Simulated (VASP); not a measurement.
# Mg2CdN2 (P-3m1) in VASP: further runs

The runs below take Mg2CdN2 through single point, with LDA.

Everything below comes from runs of VASP 6.6.1. Logs are shortened: lines on timing, memory, paths and dates and some standing lists are left out, and cuts for length are marked.

### Step 1. The cell of the first run

The structure is trigonal, space group P-3m1 (No. 164). Conventional cell: a = 3.269 Å, b = 3.269 Å, c = 5.984 Å, α = 90.00°, β = 90.00°, γ = 120.00°. Mg (site symmetry 3m) has 4 N at 1.94 to 2.28 Å and 3 Mg at 2.63 Å and 3 Cd at 2.80 Å within 2.9 Å. Within 3.3 Å of Cd (site symmetry -3m) lie 6 N at 2.49 Å and 6 Mg at 2.80 Å and 6 Cd at 3.27 Å. Within 2.6 Å of N (site symmetry 3m) lie 4 Mg at 1.94 to 2.28 Å and 3 Cd at 2.49 Å.

### Step 2. Single point, LDA (strain -0.080 along x and y, +0.000 along z)

File INCAR:

```
SYSTEM = Mg2CdN2
PREC     = Accurate       ! precision mode
ENCUT    = 520            ! plane-wave cutoff, eV
EDIFF    = 1E-6           ! SCF threshold, eV
ISMEAR   = 0              ! smearing method
SIGMA    = 0.03           ! smearing width, eV
LREAL    = .False.        ! projectors in reciprocal space
LASPH    = .True.         ! aspherical terms in the spheres
NELM     = 100            ! most SCF steps
ALGO     = Normal         ! electronic algorithm
ISIF     = 2              ! what is computed and relaxed
LWAVE    = .False.        ! write WAVECAR
LCHARG   = .False.        ! write CHGCAR
NBANDS   = 21             ! bands
```

File KPOINTS:

```
regular mesh
0
Gamma
  12 12 6
  0 0 0
```

File POSCAR:

```
Mg2CdN2
1.0
    3.2686519838      0.0000000000      0.0000000000
   -1.6343259919      2.8307356541      0.0000000000
    0.0000000000      0.0000000000      5.9838310064
Mg Cd N
2 1 2
Direct
    0.6666666667      0.3333333333      0.1534420000
    0.3333333333      0.6666666667      0.8465580000
    0.0000000000      0.0000000000      0.5000000000
    0.6666666667      0.3333333333      0.7722310000
    0.3333333333      0.6666666667      0.2277690000
```

Potentials or basis: VASP PAW LDA potentials, release 64 (Mg, Cd, N).

Run with:

```console
> cat potpaw_LDA.64/Mg/POTCAR potpaw_LDA.64/Cd/POTCAR potpaw_LDA.64/N/POTCAR > POTCAR
> mpirun -np 1 vasp_std > vasp.out
```

OUTCAR:

```text
SYSTEM = Mg2CdN2
   PREC = Accurate
   ENCUT = 520
   EDIFF = 1E-6
   ISMEAR = 0
   LREAL = .False.
   LASPH = .True.
   NELM = 100
   ISIF = 2

 ion  position               nearest neighbor table
   1  0.667  0.333  0.153-   5 1.94   5 1.94   5 1.94   4 2.28   2 2.63   2 2.63   2 2.63   3 2.80
                             3 2.80   3 2.80
   2  0.333  0.667  0.847-   4 1.94   4 1.94   4 1.94   5 2.28   1 2.63   1 2.63   1 2.63   3 2.80
                             3 2.80   3 2.80
   3  0.000  0.000  0.500-   4 2.49   5 2.49   5 2.49   4 2.49   4 2.49   5 2.49   1 2.80   2 2.80
                             2 2.80   1 2.80   2 2.80   1 2.80
   4  0.667  0.333  0.772-   2 1.94   2 1.94   2 1.94   1 2.28   3 2.49   3 2.49   3 2.49
   5  0.333  0.667  0.228-   1 1.94   1 1.94   1 1.94   2 2.28   3 2.49   3 2.49   3 2.49

  LATTYP: Found a hexagonal cell.
 ALAT       =     3.2686519838
 C/A-ratio  =     1.8306724105

  Lattice vectors:

 A1 = (   3.2686519838,   0.0000000000,   0.0000000000)
 A2 = (  -1.6343259919,   2.8307356541,   0.0000000000)
 A3 = (   0.0000000000,   0.0000000000,   5.9838310064)

Analysis of symmetry for initial positions (statically):
=====================================================================
 Subroutine PRICEL returns:
 Original cell was already a primitive cell.

 Routine SETGRP: Setting up the symmetry group for a
 hexagonal supercell.

 Subroutine GETGRP returns: Found 12 space group operations
 (whereof 12 operations were pure point group operations)
 out of a pool of 24 trial point group operations.

The static configuration has the point symmetry D_3d.

Analysis of symmetry for dynamics (positions and initial velocities):
=====================================================================
 Subroutine PRICEL returns:
 Original cell was already a primitive cell.

 Routine SETGRP: Setting up the symmetry group for a
 hexagonal supercell.

 Subroutine GETGRP returns: Found 12 space group operations
 (whereof 12 operations were pure point group operations)
 out of a pool of 24 trial point group operations.

The dynamic configuration has the point symmetry D_3d.

 Subroutine INISYM returns: Found 12 space group operations
 (whereof 12 operations are pure point group operations),
 and found     1 'primitive' translations

----------------------------------------------------------------------------------------

                                     Primitive cell

  volume of cell :      55.3665

  direct lattice vectors                    reciprocal lattice vectors
     3.268651984  0.000000000  0.000000000     0.305936516  0.176632530  0.000000000
    -1.634325992  2.830735654  0.000000000     0.000000000  0.353265060  0.000000000
     0.000000000  0.000000000  5.983831006     0.000000000  0.000000000  0.167117019

  length of vectors
     3.268651984  3.268651984  5.983831006     0.353265060  0.353265060  0.167117019

  position of ions in fractional coordinates (direct lattice)
     0.666666667  0.333333333  0.153442000
     0.333333333  0.666666667  0.846558000
     0.000000000  0.000000000  0.500000000
     0.666666667  0.333333333  0.772231000
     0.333333333  0.666666667  0.227769000

  ion indices of the primitive-cell ions
   primitive index   ion index
                 1           1
                 2           2
                 3           3
                 4           4
                 5           5

----------------------------------------------------------------------------------------

 KPOINTS: regular mesh

Automatic generation of k-mesh.
 Grid dimensions read from file:
 generate k-points for:   12   12    6

 Generating k-lattice:

  Cartesian coordinates                     Fractional coordinates (reciprocal lattice)
     0.025494710  0.014719377  0.000000000     0.083333333  0.000000000  0.000000000
     0.000000000  0.029438755  0.000000000     0.000000000  0.083333333  0.000000000
     0.000000000  0.000000000  0.027852837     0.000000000  0.000000000  0.166666667

  Length of vectors
     0.029438755  0.029438755  0.027852837

  Shift w.r.t. Gamma in fractional coordinates (k-lattice)
     0.000000000  0.000000000  0.000000000

 Subroutine IBZKPT returns following result:
 ===========================================

 Found    100 irreducible k-points:

 Following reciprocal coordinates:
            Coordinates               Weight
  0.000000  0.000000  0.000000      1.000000
  0.083333 -0.000000  0.000000      6.000000
  0.166667 -0.000000  0.000000      6.000000
  0.250000 -0.000000  0.000000      6.000000
  0.333333 -0.000000  0.000000      6.000000
  0.416667 -0.000000  0.000000      6.000000
[... 16 lines left out ...]
  0.166667 -0.000000  0.166667      6.000000
  0.000000  0.166667  0.166667      6.000000
 [... further k-points ...]
   k-points           NKPTS =    100   k-points in BZ     NKDIM =    100   number of bands    NBANDS=     21
   number of dos      NEDOS =    301   number of ions     NIONS =      5
   total plane-waves  NPLWV =  27648
   dimension x,y,z NGX =    24 NGY =   24 NGZ =   48
   dimension x,y,z NGXF=    48 NGYF=   48 NGZF=   96
   ions per type =               2   1   2
   NGX,Y,Z   is equivalent  to a cutoff of  12.21, 12.21, 13.34 a.u.
   NGXF,Y,Z  is equivalent  to a cutoff of  24.41, 24.41, 26.67 a.u.
 SYSTEM =  Mg2CdN2
   PREC   = accura    normal or accurate (medium, high low for compatibility)
   ISTART =      0    job   : 0-new  1-cont  2-samecut
   ICHARG =      2    charge: 1-file 2-atom 10-const
   ISPIN  =      1    spin polarized calculation?
   LNONCOLLINEAR =      F non collinear calculations
   LSORBIT =      F    spin-orbit coupling
   LASPH  =      T    aspherical Exc in radial PAW
   ENCUT  =  520.0 eV  38.22 Ry    6.18 a.u.   6.08  6.08 11.13*2*pi/ulx,y,z
   NELM   =    100;   NELMIN=  2; NELMDL= -5     # of ELM steps
   EDIFF  = 0.1E-05   stopping-criterion for ELM
   LREAL  =      F    real-space projection
   EDIFFG = 0.1E-04   stopping-criterion for IOM
   NSW    =      0    number of steps for IOM
   IBRION =     -1    ionic relax: 0-MD 1-quasi-New 2-CG
   NFREE  =      0    steps in history (QN), initial steepest desc. (CG)
   ISIF   =      2    stress and relaxation
   ISYM   =      2    0-nonsym 1-usesym 2-fastsym
   POTIM  = 0.5000    time-step for ionic-motion
   TEBEG  =    0.0;   TEEND  =   0.0 temperature during run
   PSTRESS=    0.0 pullay stress
   NELECT =      26.0000    total number of electrons
   NUPDOWN=      -1.0000    fix difference up-down
   EMIN   =  10.00;   EMAX   =-10.00  energy-range for DOS
   EFERMI =   0.00;   METHOD = LEGACY
   ISMEAR =     0;   SIGMA  =   0.03  broadening in eV -4-tet -1-fermi 0-gaus
   EFERMI_NEDOS =   21; number of points for ismear=-14 and -15
   IALGO  =     38    algorithm
   IMIX   =      4    mixing-type and parameters
     AMIX     =   0.40;   BMIX     =  1.00
     AMIX_MAG =   1.60;   BMIX_MAG =  1.00
  volume/ion in A,a.u.               =      11.07        74.73
  Fermi-wavevector in a.u.,A,eV,Ry     =   1.272478  2.404634 22.030546  1.619199
  Thomas-Fermi vector in A             =   2.405354
   LORBIT       =      0    0 simple, 1 ext, 2 COOP (PROOUT), +10 PAW based schemes
   GGA     = CA    functional components
   LHFCALC =     F    Hartree Fock is set to
   AEXX    =    0.0000 exact exchange contribution
   IVDW    =     0    specifies the selected vdW correction
   LEPSILON=     F    determine dielectric tensor
   LRPA    =     F    only Hartree local field effects (RPA)
 non-spin polarized calculation
 Gauss-broadening in eV      SIGMA  =   0.03
  energy-cutoff  :      520.00
  volume of cell :       55.37
 maximum number of plane-waves:      1512
   NGX = 13   NGY = 13   NGZ = 23

 number of electron      26.0000004 magnetization

 Free energy of the ion-electron system (eV)
  ---------------------------------------------------
  ext. energy  EPLUGINS =         0.00000000
  ---------------------------------------------------
  free energy    TOTEN  =       -24.86677550 eV

  energy without entropy =      -24.86677550  energy(sigma->0) =      -24.86677550

 E-fermi :   3.9174     XC(G=0): -11.7972

 val. band max:        3.7424479800   @ k =   0.0000   0.0000   0.5000
 cond. band min:       4.7328110832   @ k =   0.0000   0.0000   0.0000
 fundamental gap:      0.9903631032
 Fermi energy:         3.9173895316

 k-point     1 :       0.0000    0.0000    0.0000
  band No.  band energies     occupation
      1     -10.1227      2.00000
      2      -8.8714      2.00000
      3      -4.3043      2.00000
      4      -3.9686      2.00000
      5      -3.9686      2.00000
      6      -3.5999      2.00000
[... 13 lines left out ...]
     20      16.6489      0.00000
     21      17.4625      0.00000

 k-point     2 :       0.0833   -0.0000    0.0000
  band No.  band energies     occupation
      1     -10.0459      2.00000
      2      -8.8430      2.00000
      3      -4.2524      2.00000
      4      -3.9823      2.00000
      5      -3.9259      2.00000
      6      -3.6140      2.00000
[... 13 lines left out ...]
     20      15.7832      0.00000
     21      16.5927      0.00000

 k-point     3 :       0.1667   -0.0000    0.0000
  band No.  band energies     occupation
      1      -9.8256      2.00000
      2      -8.7654      2.00000
      3      -4.1653      2.00000
      4      -3.9773      2.00000
      5      -3.8066      2.00000
      6      -3.6521      2.00000
[... 13 lines left out ...]
     20      15.4053      0.00000
     21      15.6943      0.00000

 k-point     4 :       0.2500   -0.0000    0.0000
  band No.  band energies     occupation
      1      -9.4940      2.00000
      2      -8.6603      2.00000
      3      -4.1976      2.00000
      4      -3.8867      2.00000
      5      -3.7078      2.00000
      6      -3.6319      2.00000
[... 13 lines left out ...]
     20      14.5133      0.00000
     21      15.8378      0.00000

 k-point     5 :       0.3333   -0.0000    0.0000
  band No.  band energies     occupation
      1      -9.1119      2.00000
      2      -8.5612      2.00000
      3      -4.2832      2.00000
      4      -3.8948      2.00000
      5      -3.7574      2.00000
      6      -3.4889      2.00000
[... 13 lines left out ...]
     20      14.0610      0.00000
     21      16.2235      0.00000

 k-point     6 :       0.4167   -0.0000    0.0000
  band No.  band energies     occupation
      1      -8.7714      2.00000
      2      -8.5095      2.00000
      3      -4.3726      2.00000
      4      -3.9656      2.00000
      5      -3.7944      2.00000
      6      -3.3610      2.00000
[... 13 lines left out ...]
     20      13.8671      0.00000
     21      16.4305      0.00000

 k-point     7 :       0.5000   -0.0000    0.0000
  band No.  band energies     occupation
      1      -8.5844      2.00000
      2      -8.5415      2.00000
      3      -4.4165      2.00000
      4      -3.9997      2.00000
      5      -3.8079      2.00000
      6      -3.3075      2.00000
[... 13 lines left out ...]
     20      13.7650      0.00000
     21      16.4861      0.00000
[... 291 lines left out ...]
      1     -10.0567      2.00000
      2      -8.9773      2.00000
      3      -4.2798      2.00000
      4      -3.9686      2.00000
      5      -3.9686      2.00000
      6      -3.6000      2.00000
[... 13 lines left out ...]
     20      16.8166      0.00000
     21      16.8166      0.00000

 k-point    21 :       0.0833   -0.0000    0.1667
  band No.  band energies     occupation
      1      -9.9827      2.00000
      2      -8.9416      2.00000
      3      -4.2340      2.00000
      4      -3.9826      2.00000
      5      -3.9260      2.00000
      6      -3.6149      2.00000
[... 13 lines left out ...]
     20      15.9986      0.00000
     21      16.4052      0.00000

 k-point    22 :       0.0000    0.0833    0.1667
  band No.  band energies     occupation
      1      -9.9815      2.00000
      2      -8.9438      2.00000
      3      -4.2296      2.00000
      4      -3.9854      2.00000
      5      -3.9257      2.00000
      6      -3.6140      2.00000
[... 13 lines left out ...]
     20      15.5985      0.00000
     21      16.4599      0.00000

 k-point    23 :       0.1667   -0.0000    0.1667
  band No.  band energies     occupation
      1      -9.7735      2.00000
      2      -8.8386      2.00000
      3      -4.1739      2.00000
      4      -3.9673      2.00000
      5      -3.8069      2.00000
      6      -3.6535      2.00000
[... 13 lines left out ...]
     20      15.0867      0.00000
     21      15.6323      0.00000

 k-point    24 :       0.0000    0.1667    0.1667
  band No.  band energies     occupation
      1      -9.7637      2.00000
      2      -8.8561      2.00000
      3      -4.1394      2.00000
      4      -3.9891      2.00000
      5      -3.8063      2.00000
      6      -3.6521      2.00000
[... 13 lines left out ...]
     20      15.3589      0.00000
     21      15.7680      0.00000

 [... further k-points ...]

------------------------ aborting loop because EDIFF is reached ----------------------------------------

  FORCE on cell =-STRESS in cart. coord.  units (eV):
  Direction    XX          YY          ZZ          XY          YZ          ZX
  --------------------------------------------------------------------------------------
  -------------------------------------------------------------------------------------
  Total        8.5451825      8.5451825      1.2285217     -0.0000000     -0.0000000      0.0000000
  in kB      247.2775028    247.2775028     35.5505311     -0.0000000     -0.0000000      0.0000000
  external PRESSURE =     176.7018456 kB  Pullay stress =       0.0000000 kB

 VOLUME and BASIS-vectors are now :
 -----------------------------------------------------------------------------
  energy-cutoff  :      520.00
  volume of cell :       55.37
      direct lattice vectors                 reciprocal lattice vectors
     3.268651984  0.000000000  0.000000000     0.305936516  0.176632530  0.000000000
    -1.634325992  2.830735654  0.000000000     0.000000000  0.353265060  0.000000000
     0.000000000  0.000000000  5.983831006     0.000000000  0.000000000  0.167117019

 POSITION                                       TOTAL-FORCE (eV/Angst)
 -----------------------------------------------------------------------------------
      1.63433      0.94358      0.91817        -0.000000      0.000000     -0.372662
     -0.00000      1.88716      5.06566         0.000000     -0.000000      0.372662
      0.00000      0.00000      2.99192         0.000000     -0.000000      0.000000
      1.63433      0.94358      4.62090        -0.000000      0.000000     -0.536662
     -0.00000      1.88716      1.36293         0.000000     -0.000000      0.536662
 -----------------------------------------------------------------------------------
    total drift:                               -0.000000      0.000000     -0.000000

  FREE ENERGIE OF THE ION-ELECTRON SYSTEM (eV)
  ---------------------------------------------------
  free  energy   TOTEN  =       -24.8667755014 eV

  energy  without entropy=      -24.8667755014  energy(sigma->0) =      -24.86677550
```

It took 49 s on 1 thread of AMD EPYC 9R45 (Zen 5), shared host; peak memory 0.21 GiB.

Results:

- Free energy: -24.8668 eV
- Pressure: 17.7 GPa
- Largest force: 0.537 eV/Å
- Band gap on the k mesh: 0.99 eV (least direct gap 1.16 eV)

Forces on the atoms (eV/Å):
```
Mg   0.000  0.000 -0.373
Mg   0.000  0.000  0.373
Cd   0.000  0.000  0.000
N    0.000  0.000 -0.537
N    0.000  0.000  0.537
```

Stress tensor (GPa, compression positive):
```
24.73  0.00  0.00
 0.00 24.73  0.00
 0.00  0.00  3.56
```

Caveat: the cell differs from its parent crystal (strain -0.080 along x and y, +0.000 along z); the stress differs along the axes, from 4 to 25 GPa.

### Step 3. Single point, LDA (strain -0.040 along x and y, -0.080 along z)

File INCAR:

```
PREC     = Accurate       # precision mode
ENCUT    = 520            # plane-wave cutoff, eV
EDIFF    = 1E-7           # SCF threshold, eV
ISMEAR   = 0              # smearing method
SIGMA    = 0.03           # smearing width, eV
LREAL    = F              # projectors in reciprocal space
LASPH    = T              # aspherical terms in the spheres
NELM     = 100            # most SCF steps
ALGO     = Normal         # electronic algorithm
ISIF     = 2              # what is computed and relaxed
LWAVE    = F              # write WAVECAR
LCHARG   = F              # write CHGCAR
NBANDS   = 21             # bands
```

File KPOINTS:

```
Automatic mesh
0
Gamma
  12 12 6
```

POSCAR, as its differences from that of step 2:

```diff
@@ -2,5 +2,5 @@
 1.0
-    3.2686519838      0.0000000000      0.0000000000
-   -1.6343259919      2.8307356541      0.0000000000
-    0.0000000000      0.0000000000      5.9838310064
+    3.4107672875      0.0000000000      0.0000000000
+   -1.7053836437      2.9538111174      0.0000000000
+    0.0000000000      0.0000000000      5.5051245259
 Mg Cd N
```

Potentials or basis: VASP PAW LDA potentials, release 64 (Mg, Cd, N).

Run with:

```console
> cat potpaw_LDA.64/Mg/POTCAR potpaw_LDA.64/Cd/POTCAR potpaw_LDA.64/N/POTCAR > POTCAR
> mpirun -np 1 vasp_std > vasp.out
```

Wall time 64 s (1 thread of AMD EPYC 9R45 (Zen 5), shared host); peak memory 0.21 GiB.

It converged, with:

- Free energy: -25.1531 eV
- Pressure: 13.6 GPa
- Largest force: 0.507 eV/Å
- Band gap on the k mesh: 1.20 eV (least direct gap 1.71 eV)

Forces in eV/Å, atoms in the order of the input:
```
Mg   0.000  0.000  0.045
Mg   0.000  0.000 -0.045
Cd   0.000  0.000  0.000
N    0.000  0.000 -0.507
N    0.000  0.000  0.507
```

Stress tensor (GPa, compression positive):
```
13.03  0.00  0.00
 0.00 13.03  0.00
 0.00  0.00 14.84
```

Levels at points of the mesh, in eV from the valence-band top:
```tsv
k point	band 9	band 10	band 11	band 12	band 13	band 14	band 15	band 16	band 17	band 18
(0.00, 0.00, 0.00)	-0.70	-0.70	-0.52	-0.52	-0.51	1.20	4.68	7.91	9.29	9.29
(0.50, 0.00, 0.00)	-3.70	-2.97	-1.99	-1.07	-0.19	4.21	4.63	5.33	7.89	8.58
(0.00, 0.00, 0.50)	-2.94	-0.97	-0.97	-0.20	-0.20	3.59	3.77	8.39	9.64	9.64
(0.50, 0.00, 0.50)	-4.43	-1.68	-1.38	-0.97	-0.51	3.32	3.64	7.08	8.35	8.80
```

Caveat: the cell differs from its parent crystal (strain -0.040 along x and y, -0.080 along z); the cell stands under pressure. A k mesh can miss the band edges.

[end of part 1 of 2]
